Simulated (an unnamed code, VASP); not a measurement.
**SnGeH in VASP and in the unnamed code**

Contents of INCAR:

```
SYSTEM = SnGeH
  PREC = Accurate
  ENCUT = 410
  EDIFF = 1E-6
  ISMEAR = 0
  SIGMA = 0.05
  LREAL = .False.
  LASPH = .True.
  NELM = 200
  ALGO = Normal
  ISIF = 2
  LWAVE = .False.
  LCHARG = .True.
  ISPIN = 2
  MAGMOM = 0 0 1
  LORBIT = 11
  LDIPOL = .True.
  IDIPOL = 3
  DIPOL = 0.5 0.5 0.311
  GGA = PE
  IVDW = 12
  LELF = .True.
  LVHAR = .True.
  LVACPOTAV = .True.
  NBANDS = 26
  GGA_COMPAT = .False.
  NELMDL = -8
```

KPOINTS

```
regular mesh
0
Gamma
  6 6 1
  0 0 0
```

Contents of POSCAR:

```
SnGeH
1.0
    4.3384065700      0.0000000000      0.0000000000
   -2.1692032850      3.7571703016      0.0000000000
    0.0000000000      0.0000000000     18.0770936880
Ge Sn H
1 1 1
Direct
    0.3333333333      0.6666666667      0.2642622631
    0.6666666667      0.3333333333      0.2212745073
    0.3333333333      1.3333333333      0.4468137316
```

Input for the unnamed code:

```yaml
crystal:
  lattice:
    - [4.33840657, 0.0, 0.0]
    - [-2.169203285, 3.7571703016, 0.0]
    - [0.0, 0.0, 18.077093688]
  atoms:
    - { symbol: Ge, position: [0.3333333333, 0.6666666667, 0.2642622631] }
    - { symbol: Sn, position: [0.6666666667, 0.3333333333, 0.2212745073] }
    - { symbol: H, position: [0.3333333333, 1.3333333333, 0.4468137316], spin: 1.0 }
basis:
  ecutwfc: 420
kpoints:
  mp_grid: { grid: [6, 6, 1] }
hamiltonian:
  xc: pbe
  pseudopotentials: { kind: paw, paw: { folder: soft_1 } }
  dispersion: d3bj
scf:
  occupations: { method: gaussian, width: 0.05 }
output:
  forces: true
  eigenvalues: true
  populations: true
magnetization:
  spin_polarized: true
efield:
  axis: 3
  dipole_correction: true
  ramp_width: 0.04
```

Alike in both runs: task single point; functional PBE; dispersion D3(BJ); k mesh 6 × 6 × 1; occupations gaussian, width 0.05 eV; collinear spin.

```csv
,VASP,unnamed code
version,VASP 6.6.1,unnamed code
potentials or method,"VASP PAW PBE potentials, release 64 (Ge_d, Sn_d, H)","scalar-relativistic, plane waves, PAW"
plane-wave cutoff (eV),410,420
valence electrons in the cell,29,29
```

|  | VASP | unnamed code | unnamed code less VASP |
| --- | --- | --- | --- |
| gap on the k mesh at the Fermi level (eV) | 0.16 | 0.16 | +0.001 |
| least direct gap on the mesh (eV) | 0.16 | 0.16 | +0.001 |
| rms of the force components (eV/Å) | 0.022 | 0.021 | -0.0006 |
| net moment per atom (μB) | 0.33 | 0.33 | 0.000 |
| size of the moment on the site where the two differ most (μB) | 0.38 | 0.92 | +0.545 |

Site moments also hang on the region over which each program counts them. Atom by atom the forces differ by 0.001 eV/Å (rms over components). The unnamed code's warnings: stability check not made.

Cost of the runs:

- unnamed code: 41 s of wall time on 1 thread of an Arm Neoverse V2, started by `dft run input.yaml --threads 1 --pin off --max-ram 3072MiB --backend cpu --events-out ev --progress --plain --runs-dir out`.

Each time is that of a single run on a shared host, so it is rough. A time includes anything else that the run computed. The unnamed code was a development build.
